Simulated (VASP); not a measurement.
Write the native input for VASP 6.6.1 that does the following.

```yaml
Task: single point
Functional: PBE
Potentials_or_basis: VASP PAW PBE potentials, release 64 (Zn, O)
Cutoff: 600 eV
k_mesh: 6 × 6 × 6
Occupations: gaussian, width 0.1 eV
Spin: no spin polarisation
Dipole_correction: no
Further_INCAR_settings: ALGO = Normal; EDIFF = 1e-06; NBANDS = 22
```

The structure of Zn2O lies in POSCAR:

```
Zn2O
1.0
    1.5016547594      0.8669807795      4.7076008248
   -1.5016547594      0.8669807795      4.7076008248
    0.0000000000     -1.7339615591      4.7076008248
Zn O
2 1
Direct
    0.7603697106      0.7603697106      0.7603697106
    0.2396302894      0.2396302894      0.2396302894
    0.0000000000      0.0000000000      0.0000000000
```

The input as run:

INCAR

```
PREC     = Accurate       # precision mode
ENCUT    = 600            # plane-wave cutoff, eV
EDIFF    = 1E-6           # SCF threshold, eV
ISMEAR   = 0              # smearing method
SIGMA    = 0.1            # smearing width, eV
LREAL    = F              # projectors in reciprocal space
LASPH    = T              # aspherical terms in the spheres
NELM     = 120            # most SCF steps
ALGO     = Normal         # electronic algorithm
ISIF     = 2              # what is computed and relaxed
LWAVE    = F              # write WAVECAR
LCHARG   = F              # write CHGCAR
GGA      = PE             # functional
NBANDS   = 22             # bands
GGA_COMPAT= F
```

KPOINTS

```
regular mesh
0
Gamma
  6 6 6
```

Potentials or basis: VASP PAW PBE potentials, release 64 (Zn, O).

Launch:

```bash
$ cat potpaw_PBE.64/Zn/POTCAR potpaw_PBE.64/O/POTCAR > POTCAR
$ mpirun -np 1 vasp_std > vasp.out
```

It gave:

```
Pressure               : 0.4 GPa
Largest force          : 0.022 eV/Å
Band gap on the k mesh : zero (bands 15 and 16 overlap by 1.36 eV)
```

Caveat: the k points lie up to 0.41 Å⁻¹ apart, too coarse for converged energies and pressures of a metal.

Run time: 55 s on 1 thread of Intel Xeon 8481C, on a shared host, peak memory 0.24 GiB.
